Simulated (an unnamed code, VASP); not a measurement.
**Two plane-wave programs on CsPbCl3**

```
Cs Pb Cl
1.0
     5.68907    0.00000    0.00000
     0.00000    5.52093    0.00000
     0.00000    0.00000    5.60500
Cs Pb Cl
1 1 3
Direct
  0.00000 0.00000 0.00000
  0.50000 0.50000 0.50000
  0.00000 0.50000 0.50000
  0.50000 0.00000 0.50000
  0.50000 0.50000 0.00000
```

Change from the starting cell: strain +0.0150 x Voigt [1, -1, 0, 0, 0, 0], atoms carried along.

Alike in both runs: task single point; functional LDA; k mesh 6 × 6 × 6; occupations gaussian, width 0.05 eV; no spin polarisation.

|  | VASP | unnamed code |
| --- | --- | --- |
| version | VASP 6.6.1 | unnamed code |
| potentials or method | VASP PAW LDA potentials, release 64 (Cs_sv, Pb_d, Cl) | scalar-relativistic, plane waves, PAW |
| plane-wave cutoff (eV) | 520 | 420 |
| valence electrons in the cell | 44 | 44 |

```csv
,VASP,unnamed code,unnamed code less VASP
gap on the k mesh at the Fermi level (eV),1.59,1.62,+0.027
least direct gap on the mesh (eV),1.59,1.62,+0.027
pressure (GPa),-1.2,-1.2,-0.01
"traceless stress, the component that is largest in VASP (GPa)",0.79,0.79,-0.006
```

LDA's correlation is that of Perdew and Zunger in VASP and of Perdew and Wang (1992) in the unnamed code.

Spin-orbit coupling is off throughout.

Run times:

|  | VASP | unnamed code |
| --- | --- | --- |
| wall time | not given | 21 s |
| run on | 1 core | 1 thread |
| processor | AMD EPYC 9R45 (Zen 5) | not recorded |
| launch command | `mpirun -np 1 vasp_std > vasp.out` | `dft run input.yaml --threads 1 --pin off --max-ram 1228MiB --backend cpu --events-out ev --progress --plain --runs-dir out` |

Each time is that of a single run on a shared host, so it is rough. A run may also have computed things that aren't shown. The unnamed code was a development build. These times show the scale of the cost.
